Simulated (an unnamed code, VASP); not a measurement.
**One calculation of HfB2, two programs**

```xyz
6
Lattice="-1.5705 2.7209 0.0002 0.0003 0.0004 3.4874 4.7227 2.7274 0.0007" Properties=species:S:1:pos:R:3 pbc="T T T"
Hf    1.5760    2.7242    0.0007
Hf    0.0000    0.0000    0.0002
B     0.0020    1.8153    1.7440
B     3.1489    1.8185    1.7443
B     1.5742    0.9092    1.7435
B     3.1504    3.6336    1.7441
```

Change from the starting cell: cell x2, atoms moved at random (sigma 0.15 Å) and cell strained at random (1.5 %), then relaxed without symmetry.

Alike in both runs: functional PBE; k mesh 8 × 6 × 4; occupations gaussian, width 0.2 eV; no spin polarisation.

The unnamed code relaxed the structure, and its values are those at the end. VASP's run is a single point on that final structure, the one shown.

|  | VASP | unnamed code |
| --- | --- | --- |
| version | VASP 6.6.1 | unnamed code |
| potentials or method | VASP PAW PBE potentials, release 64 (Hf_pv, B) | scalar-relativistic, plane waves, PAW |
| plane-wave cutoff (eV) | 520 | 420 |
| valence electrons in the cell | 32 | 64 |

The unnamed code gave:

| Item | Value |
| --- | --- |
| gap on the k mesh at the Fermi level (eV) | none |
| pressure (GPa) | 0.0 |
| rms of the force components (eV/Å) | 0.011 |

Estimate VASP's values.

gap on the k mesh at the Fermi level (eV): none; pressure (GPa): -0.4; rms of the force components (eV/Å): 0.012.

A gap of «none» marks a metal or a gap that the smearing closes. The functional is the same, so the differences come from potentials, cutoffs and numerics. VASP's potentials hold 32 valence electrons a cell and the unnamed code's 64, so a difference there can come from the potentials and not from the codes.

Neither program's run includes spin-orbit coupling.

How long it took:

|  | unnamed code | VASP |
| --- | --- | --- |
| wall time | 141 s | not given |
| run on | 1 thread | 1 core |
| processor | Arm Neoverse V1 | Intel Xeon Platinum 8488C (Sapphire Rapids) |
| launch command | `dft run input.yaml --threads 1 --pin off --max-ram 2560MiB --backend cpu --events-out ev --progress --plain --runs-dir out` | `mpirun -np 1 vasp_std > vasp.out` |

Each time is that of a single run on a host shared with other jobs, which can slow it. The unnamed code's time covers its whole relaxation, of 5 steps. The unnamed code was a development build.
